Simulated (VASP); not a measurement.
Here is a VASP 6.6.1 calculation.

File INCAR:

```
PREC = Accurate ; ENCUT = 400
EDIFF = 1E-6 ; ISMEAR = 0
SIGMA = 0.05 ; LREAL = F
LASPH = T ; NELM = 120
ALGO = Normal ; ISIF = 2
LWAVE = F ; LCHARG = F
LDIPOL = T ; IDIPOL = 3
DIPOL = 0.5 0.5 0.500 ; GGA = PE
IVDW = 12 ; NBANDS = 19
GGA_COMPAT = F ; NELMDL = -8
```

KPOINTS

```
Automatic mesh
0
Gamma
  9 9 1
```

Contents of POSCAR:

```
CaI2
1.0
    4.0589145600      0.0000000000      0.0000000000
   -2.0294572800      3.5151231200      0.0000000000
    0.0000000000      0.0000000000     21.8105975278
Ca I
1 2
Direct
    0.0000000000      0.0000000000      0.5000000000
    0.3333333300      0.6666666700      0.5873565596
    0.3333333300      0.6666666700      0.4126434404
```

Potentials or basis: VASP PAW PBE potentials, release 64 (Ca_sv, I).

Command:

```console
$ cat potpaw_PBE.64/Ca_sv/POTCAR potpaw_PBE.64/I/POTCAR > POTCAR
$ mpirun -np 1 vasp_std > vasp.out
```

(1) Estimate the band gap on the k mesh.

(2) Predict the largest force.

(3) Estimate the dispersion energy per atom.

Results:

(1) 2.89 eV (least direct gap 3.50 eV).

(2) 0.667 eV/Å.

(3) -0.253 eV.

Caveat: spin-orbit coupling is left out, which moves the levels of the heavy elements.

The PBE+D3(BJ) single point behind this (3 atoms in its input) took 96 s of wall time on one MPI rank of Intel Xeon 8481C. The host was shared with other jobs.
